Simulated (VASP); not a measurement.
# GaN (I-4m2) in VASP: a series of runs, part 2 of 2

VASP 6.6.1.

## Step 6: Single point, r2SCAN

The input, POSCAR:

```
GaN
1.0
    0.0000000000      2.4480830405      1.9095047716
    2.4480830405      0.0000000000      1.9095047716
    2.4480830405      2.4480830405      0.0000000000
Ga N
1 1
Direct
    0.0000000000      0.0000000000      0.0000000000
    0.7500000000      0.7500000000      0.7500000000
```

The input, INCAR.step1:

```
SYSTEM = GaN
PREC     = Accurate       ! precision mode
ENCUT    = 520            ! plane-wave cutoff, eV
ISMEAR   = 0              ! smearing method
SIGMA    = 0.05           ! smearing width, eV
LREAL    = .FALSE.        ! projectors in reciprocal space
LASPH    = .TRUE.         ! aspherical terms in the spheres
NELM     = 100            ! most SCF steps
NBANDS   = 16             ! bands
GGA      = PE             ! functional
ALGO     = Normal         ! electronic algorithm
EDIFF    = 1E-4           ! SCF threshold, eV
LWAVE    = .TRUE.         ! write WAVECAR
LCHARG   = .FALSE.        ! write CHGCAR
```

The input, INCAR.step2:

```
SYSTEM = GaN
PREC     = Accurate       ! precision mode
ENCUT    = 520            ! plane-wave cutoff, eV
EDIFF    = 1E-6           ! SCF threshold, eV
ISMEAR   = 0              ! smearing method
SIGMA    = 0.05           ! smearing width, eV
LREAL    = .FALSE.        ! projectors in reciprocal space
LASPH    = .TRUE.         ! aspherical terms in the spheres
NELM     = 100            ! most SCF steps
ALGO     = Normal         ! electronic algorithm
ISIF     = 2              ! what is computed and relaxed
LWAVE    = .FALSE.        ! write WAVECAR
LCHARG   = .FALSE.        ! write CHGCAR
METAGGA  = R2SCAN         ! meta-GGA
LMIXTAU  = .TRUE.       
NBANDS   = 16             ! bands
ISTART   = 1
```

The input, KPOINTS:

```
Automatic mesh
0
G
  12 12 12
  0 0 0
```

Potentials or basis: VASP PAW PBE potentials, release 64 (Ga_d, N).

Started as:

```
> cat potpaw_PBE.64/Ga_d/POTCAR potpaw_PBE.64/N/POTCAR > POTCAR
> cp INCAR.step1 INCAR
> mpirun -np 1 vasp_std > vasp.out
> cp INCAR.step2 INCAR
> mpirun -np 1 vasp_std > vasp.out
```

OUTCAR:

```text
SYSTEM = GaN
   PREC = Accurate
   ENCUT = 520
   EDIFF = 1E-6
   ISMEAR = 0
   LREAL = .FALSE.
   LASPH = .TRUE.
   NELM = 100
   ISIF = 2
   METAGGA = R2SCAN
   ISTART = 1

 ion  position               nearest neighbor table
   1  0.000  0.000  0.000-   2 1.98   2 1.98   2 1.98   2 1.98
   2  0.750  0.750  0.750-   1 1.98   1 1.98   1 1.98   1 1.98

  LATTYP: Found a body centered tetragonal cell.
 ALAT       =     3.4621122377
 C/A-ratio  =     1.1030865787

  Lattice vectors:

 A1 = (   0.0000000000,  -2.4480830405,  -1.9095047716)
 A2 = (   0.0000000000,   2.4480830405,  -1.9095047716)
 A3 = (   2.4480830405,   0.0000000000,   1.9095047716)

Analysis of symmetry for initial positions (statically):
=====================================================================
 Subroutine PRICEL returns:
 Original cell was already a primitive cell.

 Routine SETGRP: Setting up the symmetry group for a
 body centered tetragonal supercell.

 Subroutine GETGRP returns: Found  8 space group operations
 (whereof  8 operations were pure point group operations)
 out of a pool of 16 trial point group operations.

The static configuration has the point symmetry D_2d.

Analysis of symmetry for dynamics (positions and initial velocities):
[... 162 lines left out ...]
 cond. band min:       7.0320011906   @ k =   0.0000   0.0000   0.0000
 fundamental gap:      1.4846641598
 Fermi energy:         5.8580482328

 k-point     1 :       0.0000    0.0000    0.0000
  band No.  band energies     occupation
      1     -11.5850      2.00000
      2      -8.9278      2.00000
      3      -8.9277      2.00000
      4      -8.7409      2.00000
      5      -8.5955      2.00000
      6      -8.5814      2.00000
[... 433 lines left out ...]
      3      -8.7453      2.00000
      4      -8.6583      2.00000
      5      -8.4836      2.00000
      6      -7.2792      2.00000
[... 8 lines left out ...]
     15      24.9525      0.00000
     16      26.2011      0.00000

 [... further k-points ...]

------------------------ aborting loop because EDIFF is reached ----------------------------------------

  FORCE on cell =-STRESS in cart. coord.  units (eV):
  Direction    XX          YY          ZZ          XY          YZ          ZX
  --------------------------------------------------------------------------------------
  -------------------------------------------------------------------------------------
  Total       -1.6306652     -1.6306652      1.2542679      0.0000000     -0.0000000      0.0000000
  in kB     -114.1490620   -114.1490620     87.8006740      0.0000000     -0.0000000      0.0000000
  external PRESSURE =     -46.8324833 kB  Pullay stress =       0.0000000 kB

 VOLUME and BASIS-vectors are now :
 -----------------------------------------------------------------------------
  energy-cutoff  :      520.00
  volume of cell :       22.89
      direct lattice vectors                 reciprocal lattice vectors
     0.000000000  2.448083040  1.909504772    -0.204241438  0.204241438  0.261847997
     2.448083040  0.000000000  1.909504772     0.204241438 -0.204241438  0.261847997
     2.448083040  2.448083040  0.000000000     0.204241438  0.204241438 -0.261847997

 POSITION                                       TOTAL-FORCE (eV/Angst)
 -----------------------------------------------------------------------------------
      0.00000      0.00000      0.00000        -0.000000     -0.000000      0.000000
      3.67212      3.67212      2.86426         0.000000      0.000000      0.000000
 -----------------------------------------------------------------------------------
    total drift:                                0.000197      0.000197      0.000560

  FREE ENERGIE OF THE ION-ELECTRON SYSTEM (eV)
  ---------------------------------------------------
  free  energy   TOTEN  =       -21.6255964341 eV

  energy  without entropy=      -21.6255964341  energy(sigma->0) =      -21.62559643
```

OSZICAR.step1:

```text
N       E                     dE             d eps       ncg     rms          rms(c)
DAV:   1     0.804361132827E+02    0.80436E+02   -0.93229E+03  5880   0.201E+03
DAV:   2    -0.828484682917E+01   -0.88721E+02   -0.82703E+02  6064   0.325E+02
DAV:   3    -0.138049748822E+02   -0.55201E+01   -0.54981E+01  6008   0.690E+01
DAV:   4    -0.138663939418E+02   -0.61419E-01   -0.61413E-01  6408   0.786E+00
DAV:   5    -0.138672028037E+02   -0.80886E-03   -0.80886E-03  6144   0.801E-01    0.763E+00
DAV:   6    -0.119031374005E+02    0.19641E+01   -0.49667E+00  7808   0.396E+01    0.266E+00
DAV:   7    -0.119051963810E+02   -0.20590E-02   -0.30392E-01  5536   0.655E+00    0.174E+00
DAV:   8    -0.118986738190E+02    0.65226E-02   -0.62886E-02  5640   0.331E+00    0.806E-01
DAV:   9    -0.118944002181E+02    0.42736E-02   -0.13976E-02  7544   0.255E+00    0.205E-01
DAV:  10    -0.118947016815E+02   -0.30146E-03   -0.13998E-03  5688   0.465E-01    0.107E-01
DAV:  11    -0.118946350975E+02    0.66584E-04   -0.18143E-04  4304   0.209E-01
   1 F= -.11894635E+02 E0= -.11894635E+02  d E =-.124117E-19
```

Wall time 3.7 min (1 thread of AMD EPYC 7R32 (Zen 2), shared host); peak memory 0.16 GiB.

What came out:

```yaml
Free_energy: -21.6256 eV
Pressure: -4.7 GPa
Band_gap_on_the_k_mesh: 1.48 eV
```

Stress tensor (GPa, compression positive):
```
-11.41   0.00   0.00
  0.00 -11.41   0.00
  0.00   0.00   8.78
```

Levels at points of the mesh, in eV from the valence-band top:
```
           k point  band 5  band 6  band 7  band 8  band 9  band 10  band 11  band 12  band 13  band 14
(0.00, 0.00, 0.00)  -14.14  -14.13   -0.79   -0.79    0.00     1.48    10.47    11.19    11.19    16.18
(0.50, 0.00, 0.00)  -14.01  -12.96   -7.46   -2.22   -0.85     3.65     8.86     9.25    12.97    16.00
(0.50, 0.50, 0.00)  -13.97  -11.77   -4.79   -4.36   -4.36     2.92     3.85    13.48    13.48    14.41
(0.50, 0.00, 0.50)  -14.11  -13.01   -7.47   -2.44   -2.23     4.11     8.19    10.86    12.14    16.65
```

Caveat: the stress differs along the axes, from -11 to 9 GPa; the PAW data sets were made with another functional, which shifts forces and pressure a little.

## Step 7: Overview

```tsv
cell	gap on the mesh (eV)	pressure (GPa)
a = 3.098, b = 3.098, c = 3.577 Å, angles 54.7, 54.7, 70.5°, 2 atoms	1.17	-8.4
a = 3.477, b = 3.477, c = 2.839 Å, angles 65.9, 65.9, 48.2°, 2 atoms	none	-4.7
a = 3.122, b = 3.122, c = 3.364 Å, angles 57.4, 57.4, 65.2°, 2 atoms	1.69	-2.1
a = 3.313, b = 3.313, c = 2.999 Å, angles 63.1, 63.1, 53.8°, 2 atoms	1.52	-2.0
a = 3.105, b = 3.105, c = 3.462 Å, angles 56.1, 56.1, 67.8°, 2 atoms	1.48	-4.7
```

Alike in all rows: task single point; level r2SCAN; potentials or basis VASP PAW PBE potentials, release 64 (Ga_d, N); no spin polarisation; k mesh 12 × 12 × 12; cutoff (eV) 520; smearing gaussian 0.05 eV.

Caveats: the PAW data sets were made with another functional, which shifts forces and pressure a little; the stress differs along the axes, from -17 to 10 GPa (at least some runs); the stress differs along the axes, from -63 to 24 GPa (at least some runs); semilocal functionals underestimate gaps, and a narrow one can read as zero (at least some runs); the stress differs along the axes, from -7 to 8 GPa (at least some runs); the stress differs along the axes, from -26 to 10 GPa (at least some runs); the stress differs along the axes, from -11 to 9 GPa (at least some runs).

Total energies depend on the potentials used, so only differences within one code and one set of settings carry meaning.

The gap in the log of VASP goes by the Fermi energy; the results here count the filled bands.